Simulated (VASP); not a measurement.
Input of a VASP 6.6.1 run:

File INCAR:

```
SYSTEM = MgTe
PREC = Accurate ; ENCUT = 520
EDIFF = 1E-6 ; ISMEAR = -1
SIGMA = 0.05 ; LREAL = .False.
LASPH = .True. ; NELM = 120
ALGO = Normal ; ISIF = 2
LWAVE = .False. ; LCHARG = .True.
GGA = PS ; LELF = .True.
LVHAR = .True. ; NBANDS = 66
GGA_COMPAT = .False. ; NELMDL = -8
```

KPOINTS

```
Automatic mesh
0
Gamma
  6 4 1
  0 0 0
```

File POSCAR:

```
MgTe
1.0
    3.2194050000     -3.2194050000      0.0000000000
    0.0000000000      0.0000000000      6.4388090000
  -26.8991130000    -26.8991130000      0.0000000000
Mg Te
12 12
Direct
    0.0009860000      0.0088220000      0.6505680000
    0.0008410000      0.0054070000      0.4104270000
    0.0022120000      0.9347120000      0.1854180000
    0.0020320000      0.0130060000      0.7726640000
    0.0010540000      0.0057430000      0.5301990000
    0.0013760000      0.0077850000      0.2913570000
    0.5024570000      0.4357790000      0.8144820000
    0.5007450000      0.5059250000      0.5894700000
    0.5009900000      0.5080130000      0.3493130000
    0.5017460000      0.5086640000      0.7085310000
    0.5005600000      0.5055580000      0.4696830000
    0.5018590000      0.5120630000      0.2272310000
    0.0024440000      0.2359970000      0.8344710000
    0.0007700000      0.2557780000      0.5901500000
    0.0009610000      0.2578490000      0.3508470000
    0.0017390000      0.2562760000      0.7108620000
    0.0005680000      0.2554180000      0.4702470000
    0.0018520000      0.2611920000      0.2317340000
    0.5019670000      0.7621700000      0.7681420000
    0.5009950000      0.7555540000      0.5296170000
    0.5013870000      0.7553930000      0.2890220000
    0.5010280000      0.7586260000      0.6490300000
    0.5008070000      0.7553000000      0.4097070000
    0.5021970000      0.7349540000      0.1654150000
```

Potentials or basis: VASP PAW PBE potentials, release 64 (Mg, Te).

The run is started by

```sh
$ cat potpaw_PBE.64/Mg/POTCAR potpaw_PBE.64/Te/POTCAR > POTCAR
$ mpirun -np 1 vasp_std > vasp.out
```

Q: What does it give for the band gap on the k mesh?

A: 2.41 eV.

Q: Estimate the largest force.

A: 0.017 eV/Å.

Forces on the atoms (eV/Å):
```
Mg   0.005  0.004  0.003
Mg  -0.003 -0.002  0.003
Mg   0.001  0.002 -0.014
Mg   0.010  0.011 -0.004
Mg  -0.002 -0.001  0.002
Mg  -0.009 -0.009 -0.003
Mg  -0.001  0.000 -0.013
Mg   0.002  0.001  0.003
Mg  -0.006 -0.005  0.004
Mg   0.010  0.010 -0.003
Mg   0.001  0.001  0.004
Mg  -0.010 -0.010 -0.005
Te  -0.012 -0.011  0.001
Te  -0.003 -0.004  0.001
Te   0.001  0.000 -0.001
Te  -0.007 -0.006  0.000
Te  -0.001 -0.002  0.002
Te  -0.003 -0.003  0.010
Te   0.003  0.001  0.009
Te   0.002  0.002  0.002
Te   0.007  0.007  0.001
Te   0.000  0.000 -0.002
Te   0.004  0.003  0.000
Te   0.011  0.012  0.001
```

Caveat: there is no dipole correction, which matters where the two faces differ; the PAW data sets were made with another functional, which shifts forces and pressure a little; spin-orbit coupling is left out, which moves the levels of the heavy elements.

Run time: the PBEsol single point behind this (24 atoms in its input) took 72 min (wall time) on one MPI rank of virtual AMD Turin. The host was shared with other jobs, which can slow a run.
